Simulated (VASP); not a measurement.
Set up this calculation in VASP 6.6.1, as the native input.

```
Task                   : single point
Functional             : PBE
Potentials or basis    : VASP PAW PBE potentials, release 64 (Fe_sv, O)
Cutoff                 : 700 eV
k mesh                 : 12 × 12 × 12
Occupations            : gaussian, width 0.02 eV
Spin                   : collinear spin, ferromagnetic start
Starting moments       : [3.9, 0.17] μB
Hubbard terms          : Fe d U = 5.3 eV
Dipole correction      : no
Further INCAR settings : ALGO = Normal; EDIFF = 1e-06; NBANDS = 22
```

The structure of FeO lies in POSCAR:

```
FeO
1.0
    1.5231160630      0.8793714690      2.3645328882
   -1.5231160630      0.8793714690      2.3645328882
    0.0000000000     -1.7587429380      2.3645328882
Fe O
1 1
Direct
    0.0000000000      0.0000000000      0.0000000000
    0.5000000000      0.5000000000      0.5000000000
```

These files were run (other wordings do the same):

INCAR

```
ALGO = Normal
EDIFF = 1E-6
ENCUT = 700
GGA = PE
GGA_COMPAT = False
ISIF = 2
ISMEAR = 0
ISPIN = 2
LASPH = True
LCHARG = True
LDAU = True
LDAUJ = 0 0
LDAUL = 2 -1
LDAUPRINT = 1
LDAUTYPE = 2
LDAUU = 5.3 0
LELF = True
LMAXMIX = 4
LORBIT = 11
LREAL = False
LVHAR = True
LWAVE = False
MAGMOM = 3.9 0.17
NBANDS = 22
NELM = 200
PREC = Accurate
SIGMA = 0.02
```

KPOINTS

```
k-points
0
Gamma
  12 12 12
```

Potentials or basis: VASP PAW PBE potentials, release 64 (Fe_sv, O).

Run with:

```bash
$ cat potpaw_PBE.64/Fe_sv/POTCAR potpaw_PBE.64/O/POTCAR > POTCAR
$ mpirun -np 1 vasp_std > vasp.out
```

It gave:

```
Pressure                                              : 11.2 GPa
Band gap on the k mesh                                : zero (filled and empty bands overlap)
Net moment                                            : 4.00 μB per cell
Site moments                                          : Fe +3.70; O +0.21 μB
Valence electrons inside the program's atomic spheres : Fe 13.63; O 5.05
```

Caveat: the cell stands under pressure; a cell with one magnetic atom can't hold antiferromagnetic order, which such compounds often take.

Run time: 5.1 min on 1 thread of Intel(R) Xeon(R) Platinum 8375C CPU @ 2.90GHz (Ice Lake) (shared host), peak memory 0.31 GiB.
